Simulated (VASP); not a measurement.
Write the native input for VASP 6.6.1 that does the following.

- Task: single point
- Functional: r2SCAN
- Potentials or basis: VASP PAW PBE potentials, release 64 (Si)
- Cutoff: 550 eV
- k mesh: 10 × 10 × 10
- Occupations: gaussian, width 0.02 eV
- Spin: no spin polarisation
- Dipole correction: no
- Further INCAR settings: ALGO = Normal; EDIFF = 1e-06; NBANDS = 11

Si:

```xyz
2
Lattice="0.0000 2.7221 2.7221 2.7221 0.0000 2.7221 2.7221 2.7221 0.0000" Properties=species:S:1:pos:R:3 pbc="T T T"
Si    0.0000    0.0000    0.0000
Si    1.3611    1.3611    1.3611
```

One way to write it, as run:

POSCAR

```
Si
1.0
    0.0000000000      2.7221054792      2.7221054792
    2.7221054792      0.0000000000      2.7221054792
    2.7221054792      2.7221054792      0.0000000000
Si
2
Direct
    0.0000000000      0.0000000000      0.0000000000
    0.2500000000      0.2500000000      0.2500000000
```

INCAR.step1

```
PREC = Accurate
ENCUT = 550
ISMEAR = 0
SIGMA = 0.02
LREAL = False
LASPH = True
NELM = 120
NBANDS = 11
GGA = PE
ALGO = Normal
EDIFF = 1E-5
LWAVE = True
LCHARG = False
GGA_COMPAT = False
```

INCAR.step2

```
PREC = Accurate
ENCUT = 550
EDIFF = 1E-6
ISMEAR = 0
SIGMA = 0.02
LREAL = False
LASPH = True
NELM = 120
ALGO = Normal
ISIF = 2
LWAVE = False
LCHARG = False
METAGGA = R2SCAN
LMIXTAU = True
NBANDS = 11
ISTART = 1
GGA_COMPAT = False
```

KPOINTS

```
Automatic mesh
0
Gamma
  10 10 10
```

Potentials or basis: VASP PAW PBE potentials, release 64 (Si).

Run with:

```console
$ cat potpaw_PBE.64/Si/POTCAR > POTCAR
$ cp INCAR.step1 INCAR
$ mpirun -np 1 vasp_std > vasp.out
$ cp INCAR.step2 INCAR
$ mpirun -np 1 vasp_std > vasp.out
```

It gave:

| Item | Value |
| --- | --- |
| Pressure | -0.2 GPa |
| Band gap on the k mesh | 0.79 eV (least direct gap 2.76 eV) |

Caveat: the PAW data sets were made with another functional, which shifts forces and pressure a little.

Wall time 2 min on 1 thread of Intel Xeon 8481C, with other jobs on the host, peak memory 0.17 GiB.
